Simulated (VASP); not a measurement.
Input of a VASP 6.6.1 run:

The input INCAR:

```
SYSTEM = AlN
PREC = Accurate
ENCUT = 600
EDIFF = 1E-6
ISMEAR = 0
SIGMA = 0.05
LREAL = .FALSE.
LASPH = .TRUE.
NELM = 120
ALGO = Normal
ISIF = 2
LWAVE = .FALSE.
LCHARG = .FALSE.
GGA = PS
NBANDS = 26
GGA_COMPAT = .FALSE.
```

KPOINTS

```
regular mesh
0
G
  8 8 3
  0 0 0
```

File POSCAR:

```
AlN
1.0
   -3.1137929129      0.0000000000      0.0000000000
   -1.5568964565     -2.6966237647      0.0000000000
   -0.5189654855     -0.8988745882     11.1671109118
Al N
4 4
Direct
    0.3333333333      0.0642316170      0.8073051491
    0.3333333333      0.2129885484      0.3610343548
    0.6666666667      0.6207003474      0.1378989577
    0.6666666667      0.4719434160      0.5841697520
    0.3333333333      0.3049211869      0.0852364394
    0.3333333333      0.1561642555      0.5315072336
    0.6666666667      0.5638760545      0.3083718365
    0.6666666667      0.4151191231      0.7546426307
```

Potentials or basis: VASP PAW PBE potentials, release 64 (Al, N).

Launch:

```bash
$ cat potpaw_PBE.64/Al/POTCAR potpaw_PBE.64/N/POTCAR > POTCAR
$ mpirun -np 1 vasp_std > vasp.out
```

(1) Predict the pressure.

(2) Predict the band gap on the k mesh.

Results:

(1) -4.1 GPa.

(2) 0.32 eV.

Caveat: the cell differs from its parent crystal (the part above a cut slid along it); the stress differs along the axes, from -9 to -1 GPa; semilocal functionals underestimate gaps, and a narrow one can read as zero; the PAW data sets were made with another functional, which shifts forces and pressure a little.

Time and hardware: the PBEsol single point behind this (8 atoms in its input) took 9.7 min of wall time on one MPI rank of virtual AMD Turin. The host was shared with other jobs, which can slow a run.
